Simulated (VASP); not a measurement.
A run of VASP 6.6.1 is set up as follows.

The input INCAR:

```
PREC     = Accurate       # precision mode
ENCUT    = 520            # plane-wave cutoff, eV
EDIFF    = 1E-6           # SCF threshold, eV
ISMEAR   = -1             # smearing method
SIGMA    = 0.02           # smearing width, eV
LREAL    = False          # projectors in reciprocal space
LASPH    = True           # aspherical terms in the spheres
NELM     = 80             # most SCF steps
ALGO     = Normal         # electronic algorithm
ISIF     = 2              # what is computed and relaxed
LWAVE    = False          # write WAVECAR
LCHARG   = True           # write CHGCAR
GGA      = PE             # functional
LELF     = True           # ELF
LVHAR    = True         
NBANDS   = 56             # bands
```

Contents of KPOINTS:

```
Automatic mesh
0
Gamma
  6 6 6
```

File POSCAR:

```
Ga2BiSb
1.0
   -3.1215109977      3.1215109977      6.2372249295
    3.1215109977     -3.1215109977      6.2372249295
    3.1215109977      3.1215109977     -6.2372249295
Sb Ga Bi
2 4 2
Direct
    0.0000000000      0.0000000000      0.0000000000
    0.2500000000      0.7500000000      0.5000000000
    0.6250000000      0.6354035115      0.5104035115
    0.8854035115      0.3750000000      0.0104035115
    0.1250000000      0.1145964885      0.4895964885
    0.3645964885      0.8750000000     -0.0104035115
    0.5000000000      0.5000000000      0.0000000000
    0.7500000000      0.2500000000      0.5000000000
```

Potentials or basis: VASP PAW PBE potentials, release 64 (Sb, Ga_d, Bi_d).

Command:

```sh
$ cat potpaw_PBE.64/Sb/POTCAR potpaw_PBE.64/Ga_d/POTCAR potpaw_PBE.64/Bi_d/POTCAR > POTCAR
$ mpirun -np 1 vasp_std > vasp.out
```

Question: What does it give for the band gap on the k mesh?

Answer: Zero (bands 46 and 47 overlap by 0.04 eV).

Question: Predict the pressure.

Answer: 1.9 GPa.

Question: Predict the largest force.

Answer: 0.006 eV/Å.

Forces on the atoms (eV/Å):
```
Sb   0.000  0.000  0.000
Sb   0.000  0.000  0.000
Ga   0.006  0.000  0.000
Ga   0.000  0.006  0.000
Ga  -0.006  0.000  0.000
Ga   0.000 -0.006  0.000
Bi   0.000  0.000  0.000
Bi   0.000  0.000  0.000
```

Caveat: spin-orbit coupling is left out, which moves the levels of the heavy elements.

Cost: the PBE single point behind this (8 atoms in its input) took 10 min of wall time on one MPI rank of Intel Xeon (Emerald Rapids). The host was shared with other jobs, which can slow a run.
